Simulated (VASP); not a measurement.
# SmNbS3 (Pm-3m) in VASP: notebook

The runs below take SmNbS3 through single point, with PBE.

Everything below comes from runs of VASP 6.6.1. Logs are shortened: lines on timing, memory, paths and dates and some standing lists are left out, and cuts for length are marked.

## (1) The cell of the first run

It takes space group Pm-3m (No. 221, cubic). The conventional cell has a = 4.688 Å, b = 4.688 Å, c = 4.688 Å, α = 90.00°, β = 90.00°, γ = 90.00°. Sm (site symmetry m-3m) has 12 S at 3.32 Å and 8 Nb at 4.06 Å within 4.4 Å. Within 3.1 Å of Nb (site symmetry m-3m) lie 6 S at 2.34 Å. Within 3.1 Å of S (site symmetry 4/mmm) lie 2 Nb at 2.34 Å.

The cell was built from a structure type or drawn by symmetry, and may not be a known phase.

## (2) Single point, PBE

INCAR reads:

```
ALGO = Normal
EDIFF = 1E-6
ENCUT = 500
GGA = PE
GGA_COMPAT = F
ISIF = 2
ISMEAR = 0
LASPH = T
LCHARG = T
LELF = T
LMAXMIX = 6
LREAL = F
LVHAR = T
LWAVE = F
NBANDS = 29
NELM = 200
PREC = Accurate
SIGMA = 0.1
```

KPOINTS reads:

```
k-points
0
Gamma
  4 4 4
```

POSCAR reads:

```
SmNbS3
1.0
    4.6881812300      0.0000000000      0.0000000000
    0.0000000000      4.6881812300      0.0000000000
    0.0000000000      0.0000000000      4.6881812300
Sm Nb S
1 1 3
Direct
    0.0000000000      0.0000000000      0.0000000000
    0.5000000000      0.5000000000      0.5000000000
    0.0000000000      0.5000000000      0.5000000000
    0.5000000000      0.0000000000      0.5000000000
    0.5000000000      0.5000000000      0.0000000000
```

Potentials or basis: VASP PAW PBE potentials, release 64 (Sm_3, Nb_sv, S), 4f in core.

Command:

```
$ cat potpaw_PBE.64/Sm_3/POTCAR potpaw_PBE.64/Nb_sv/POTCAR potpaw_PBE.64/S/POTCAR > POTCAR
$ mpirun -np 1 vasp_std > vasp.out
```

OUTCAR:

```text
EDIFF = 1E-6
   ENCUT = 500
   GGA = PE
   ISIF = 2
   ISMEAR = 0
   LASPH = T
   LREAL = F
   NELM = 200
   PREC = Accurate

 ion  position               nearest neighbor table
   1  0.000  0.000  0.000-
   2  0.500  0.500  0.500-   3 2.34   4 2.34   5 2.34   5 2.34   4 2.34   3 2.34
   3  0.000  0.500  0.500-   2 2.34   2 2.34
   4  0.500  0.000  0.500-   2 2.34   2 2.34
   5  0.500  0.500  0.000-   2 2.34   2 2.34

  LATTYP: Found a simple cubic cell.
 ALAT       =     4.6881812300

  Lattice vectors:

 A1 = (   4.6881812300,   0.0000000000,   0.0000000000)
 A2 = (   0.0000000000,   4.6881812300,   0.0000000000)
 A3 = (   0.0000000000,   0.0000000000,   4.6881812300)

Analysis of symmetry for initial positions (statically):
=====================================================================
 Subroutine PRICEL returns:
 Original cell was already a primitive cell.

 Routine SETGRP: Setting up the symmetry group for a
 simple cubic supercell.

 Subroutine GETGRP returns: Found 48 space group operations
 (whereof 48 operations were pure point group operations)
 out of a pool of 48 trial point group operations.

The static configuration has the point symmetry O_h .

Analysis of symmetry for dynamics (positions and initial velocities):
=====================================================================
 Subroutine PRICEL returns:
 Original cell was already a primitive cell.

 Routine SETGRP: Setting up the symmetry group for a
 simple cubic supercell.

 Subroutine GETGRP returns: Found 48 space group operations
 (whereof 48 operations were pure point group operations)
 out of a pool of 48 trial point group operations.

The dynamic configuration has the point symmetry O_h .

 Subroutine INISYM returns: Found 48 space group operations
 (whereof 48 operations are pure point group operations),
 and found     1 'primitive' translations

----------------------------------------------------------------------------------------

                                     Primitive cell

  volume of cell :     103.0417

  direct lattice vectors                    reciprocal lattice vectors
     4.688181230  0.000000000  0.000000000     0.213302334  0.000000000  0.000000000
     0.000000000  4.688181230  0.000000000     0.000000000  0.213302334  0.000000000
     0.000000000  0.000000000  4.688181230     0.000000000  0.000000000  0.213302334

  length of vectors
     4.688181230  4.688181230  4.688181230     0.213302334  0.213302334  0.213302334

  position of ions in fractional coordinates (direct lattice)
     0.000000000  0.000000000  0.000000000
     0.500000000  0.500000000  0.500000000
     0.000000000  0.500000000  0.500000000
     0.500000000  0.000000000  0.500000000
     0.500000000  0.500000000  0.000000000

  ion indices of the primitive-cell ions
   primitive index   ion index
                 1           1
                 2           2
                 3           3
                 4           4
                 5           5

----------------------------------------------------------------------------------------

 KPOINTS: k-points

Automatic generation of k-mesh.
 Grid dimensions read from file:
 generate k-points for:    4    4    4

 Generating k-lattice:

  Cartesian coordinates                     Fractional coordinates (reciprocal lattice)
     0.053325584  0.000000000  0.000000000     0.250000000  0.000000000  0.000000000
     0.000000000  0.053325584  0.000000000     0.000000000  0.250000000  0.000000000
     0.000000000  0.000000000  0.053325584     0.000000000  0.000000000  0.250000000

  Length of vectors
     0.053325584  0.053325584  0.053325584

  Shift w.r.t. Gamma in fractional coordinates (k-lattice)
     0.000000000  0.000000000  0.000000000

 Subroutine IBZKPT returns following result:
 ===========================================

 Found     10 irreducible k-points:

 Following reciprocal coordinates:
            Coordinates               Weight
  0.000000  0.000000  0.000000      1.000000
  0.250000  0.000000  0.000000      6.000000
  0.500000  0.000000  0.000000      3.000000
  0.250000  0.250000  0.000000     12.000000
  0.500000  0.250000  0.000000     12.000000
  0.500000  0.500000  0.000000      3.000000
  0.250000  0.250000  0.250000      8.000000
  0.500000  0.250000  0.250000     12.000000
  0.500000  0.500000  0.250000      6.000000
  0.500000  0.500000  0.500000      1.000000
   k-points           NKPTS =     10   k-points in BZ     NKDIM =     10   number of bands    NBANDS=     29
   number of dos      NEDOS =    301   number of ions     NIONS =      5
   total plane-waves  NPLWV =  46656
   dimension x,y,z NGX =    36 NGY =   36 NGZ =   36
   dimension x,y,z NGXF=    72 NGYF=   72 NGZF=   72
   ions per type =               1   1   3
   NGX,Y,Z   is equivalent  to a cutoff of  12.77, 12.77, 12.77 a.u.
   NGXF,Y,Z  is equivalent  to a cutoff of  25.53, 25.53, 25.53 a.u.
 SYSTEM =  unknown system
   PREC   = accura    normal or accurate (medium, high low for compatibility)
   ISTART =      0    job   : 0-new  1-cont  2-samecut
   ICHARG =      2    charge: 1-file 2-atom 10-const
   ISPIN  =      1    spin polarized calculation?
   LNONCOLLINEAR =      F non collinear calculations
   LSORBIT =      F    spin-orbit coupling
   LASPH  =      T    aspherical Exc in radial PAW
   ENCUT  =  500.0 eV  36.75 Ry    6.06 a.u.   8.55  8.55  8.55*2*pi/ulx,y,z
   NELM   =    200;   NELMIN=  2; NELMDL= -5     # of ELM steps
   EDIFF  = 0.1E-05   stopping-criterion for ELM
   LREAL  =      F    real-space projection
   EDIFFG = 0.1E-04   stopping-criterion for IOM
   NSW    =      0    number of steps for IOM
   IBRION =     -1    ionic relax: 0-MD 1-quasi-New 2-CG
   NFREE  =      0    steps in history (QN), initial steepest desc. (CG)
   ISIF   =      2    stress and relaxation
   ISYM   =      2    0-nonsym 1-usesym 2-fastsym
   POTIM  = 0.5000    time-step for ionic-motion
   TEBEG  =    0.0;   TEEND  =   0.0 temperature during run
   PSTRESS=    0.0 pullay stress
   NELECT =      42.0000    total number of electrons
   NUPDOWN=      -1.0000    fix difference up-down
   EMIN   =  10.00;   EMAX   =-10.00  energy-range for DOS
   EFERMI =   0.00;   METHOD = LEGACY
   ISMEAR =     0;   SIGMA  =   0.10  broadening in eV -4-tet -1-fermi 0-gaus
   EFERMI_NEDOS =   21; number of points for ismear=-14 and -15
   IALGO  =     38    algorithm
   IMIX   =      4    mixing-type and parameters
     AMIX     =   0.40;   BMIX     =  1.00
     AMIX_MAG =   1.60;   BMIX_MAG =  1.00
  volume/ion in A,a.u.               =      20.61       139.07
  Fermi-wavevector in a.u.,A,eV,Ry     =   1.213818  2.293783 20.046197  1.473354
  Thomas-Fermi vector in A             =   2.349258
   LORBIT       =      0    0 simple, 1 ext, 2 COOP (PROOUT), +10 PAW based schemes
   GGA     = PE    functional components
   LHFCALC =     F    Hartree Fock is set to
   AEXX    =    0.0000 exact exchange contribution
   IVDW    =     0    specifies the selected vdW correction
   LEPSILON=     F    determine dielectric tensor
   LRPA    =     F    only Hartree local field effects (RPA)
 non-spin polarized calculation
 Gauss-broadening in eV      SIGMA  =   0.10
  energy-cutoff  :      500.00
  volume of cell :      103.04
 maximum number of plane-waves:      2624
 NGX is ok and might be reduce to    36
   NGX = 17   NGY = 17   NGZ = 17

 number of electron      42.0000006 magnetization

 Free energy of the ion-electron system (eV)
  ---------------------------------------------------
  ext. energy  EPLUGINS =         0.00000000
  ---------------------------------------------------
  free energy    TOTEN  =       -32.20626874 eV

  energy without entropy =      -32.17017380  energy(sigma->0) =      -32.18822127

 E-fermi :   7.2838     XC(G=0): -10.4859

 val. band max:        7.2741514983   @ k =   0.5000   0.2500   0.0000
 cond. band min:       7.3870759230   @ k =   0.2500   0.2500   0.2500
 fundamental gap:      0.1129244247
 Fermi energy:         7.2838329755

 k-point     1 :       0.0000    0.0000    0.0000
  band No.  band energies     occupation
      1     -48.5432      2.00000
      2     -35.9318      2.00000
      3     -24.7514      2.00000
      4     -24.7514      2.00000
      5     -24.7514      2.00000
      6     -15.1806      2.00000
[... 21 lines left out ...]
     28       8.6533      0.00000
     29       8.6980      0.00000

 k-point     2 :       0.2500    0.0000    0.0000
  band No.  band energies     occupation
      1     -48.5429      2.00000
      2     -35.9313      2.00000
      3     -24.7640      2.00000
      4     -24.7511      2.00000
      5     -24.7511      2.00000
      6     -15.2055      2.00000
[... 21 lines left out ...]
     28       9.2330      0.00000
     29       9.3711      0.00000

 k-point     3 :       0.5000    0.0000    0.0000
  band No.  band energies     occupation
      1     -48.5427      2.00000
      2     -35.9310      2.00000
      3     -24.7766      2.00000
      4     -24.7507      2.00000
      5     -24.7507      2.00000
      6     -15.2300      2.00000
[... 21 lines left out ...]
     28      10.0415      0.00000
     29      10.2064      0.00000

 k-point     4 :       0.2500    0.2500    0.0000
  band No.  band energies     occupation
      1     -48.5427      2.00000
      2     -35.9309      2.00000
      3     -24.7638      2.00000
      4     -24.7637      2.00000
      5     -24.7507      2.00000
      6     -15.2035      2.00000
[... 21 lines left out ...]
     28       9.2339      0.00000
     29       9.6296      0.00000

 k-point     5 :       0.5000    0.2500    0.0000
  band No.  band energies     occupation
      1     -48.5425      2.00000
      2     -35.9306      2.00000
      3     -24.7764      2.00000
      4     -24.7634      2.00000
      5     -24.7504      2.00000
      6     -15.2236      2.00000
[... 21 lines left out ...]
     28       9.6824      0.00000
     29      10.2530      0.00000

 k-point     6 :       0.5000    0.5000    0.0000
  band No.  band energies     occupation
      1     -48.5423      2.00000
      2     -35.9302      2.00000
      3     -24.7761      2.00000
      4     -24.7761      2.00000
      5     -24.7500      2.00000
      6     -15.2171      2.00000
[... 21 lines left out ...]
     28      10.3933      0.00000
     29      10.3933      0.00000

 k-point     7 :       0.2500    0.2500    0.2500
  band No.  band energies     occupation
      1     -48.5425      2.00000
      2     -35.9306      2.00000
      3     -24.7634      2.00000
      4     -24.7634      2.00000
      5     -24.7634      2.00000
      6     -15.2008      2.00000
[... 21 lines left out ...]
     28       9.9504      0.00000
     29      11.5256      0.00000

 k-point     8 :       0.5000    0.2500    0.2500
  band No.  band energies     occupation
      1     -48.5423      2.00000
      2     -35.9302      2.00000
      3     -24.7760      2.00000
      4     -24.7631      2.00000
      5     -24.7630      2.00000
      6     -15.2184      2.00000
[... 21 lines left out ...]
     28       9.8302      0.00000
     29      10.8318      0.00000

 k-point     9 :       0.5000    0.5000    0.2500
  band No.  band energies     occupation
      1     -48.5421      2.00000
      2     -35.9298      2.00000
      3     -24.7757      2.00000
      4     -24.7757      2.00000
      5     -24.7627      2.00000
      6     -15.2131      2.00000
[... 21 lines left out ...]
     28       9.4187      0.00000
     29      10.1256      0.00000

 k-point    10 :       0.5000    0.5000    0.5000
  band No.  band energies     occupation
      1     -48.5419      2.00000
      2     -35.9294      2.00000
      3     -24.7753      2.00000
      4     -24.7753      2.00000
      5     -24.7753      2.00000
      6     -15.2092      2.00000
[... 21 lines left out ...]
     28       9.1792      0.00000
     29       9.1792      0.00000

------------------------ aborting loop because EDIFF is reached ----------------------------------------

  FORCE on cell =-STRESS in cart. coord.  units (eV):
  Direction    XX          YY          ZZ          XY          YZ          ZX
  --------------------------------------------------------------------------------------
  -------------------------------------------------------------------------------------
  Total        3.7221988      3.7221988      3.7221988     -0.0000000      0.0000000      0.0000000
  in kB       57.8757952     57.8757952     57.8757952     -0.0000000      0.0000000      0.0000000
  external PRESSURE =      57.8757952 kB  Pullay stress =       0.0000000 kB

 VOLUME and BASIS-vectors are now :
 -----------------------------------------------------------------------------
  energy-cutoff  :      500.00
  volume of cell :      103.04
      direct lattice vectors                 reciprocal lattice vectors
     4.688181230  0.000000000  0.000000000     0.213302334  0.000000000  0.000000000
     0.000000000  4.688181230  0.000000000     0.000000000  0.213302334  0.000000000
     0.000000000  0.000000000  4.688181230     0.000000000  0.000000000  0.213302334

 POSITION                                       TOTAL-FORCE (eV/Angst)
 -----------------------------------------------------------------------------------
      0.00000      0.00000      0.00000         0.000000      0.000000      0.000000
      2.34409      2.34409      2.34409         0.000000      0.000000      0.000000
      0.00000      2.34409      2.34409         0.000000      0.000000      0.000000
      2.34409      0.00000      2.34409         0.000000      0.000000      0.000000
      2.34409      2.34409      0.00000         0.000000      0.000000      0.000000
 -----------------------------------------------------------------------------------
    total drift:                                0.000000      0.000000      0.000000

  FREE ENERGIE OF THE ION-ELECTRON SYSTEM (eV)
  ---------------------------------------------------
  free  energy   TOTEN  =       -32.2062687419 eV

  energy  without entropy=      -32.1701737970  energy(sigma->0) =      -32.18822127
```

Run time: 26 s. Hardware: 1 thread of Intel Xeon Platinum 8488C (Sapphire Rapids), shared host; peak memory 0.21 GiB.

Results:

```
Free energy            : -32.2063 eV
Pressure               : 5.8 GPa
Band gap on the k mesh : zero (bands 21 and 22 overlap by 2.65 eV)
```

Caveat: the cell stands under pressure; spin-orbit coupling is left out, which moves the levels of the heavy elements; the 4f electrons are frozen in the core, so they carry no moment and show no levels; the run has no spin polarisation.

(Continued in part 2 of 2.)
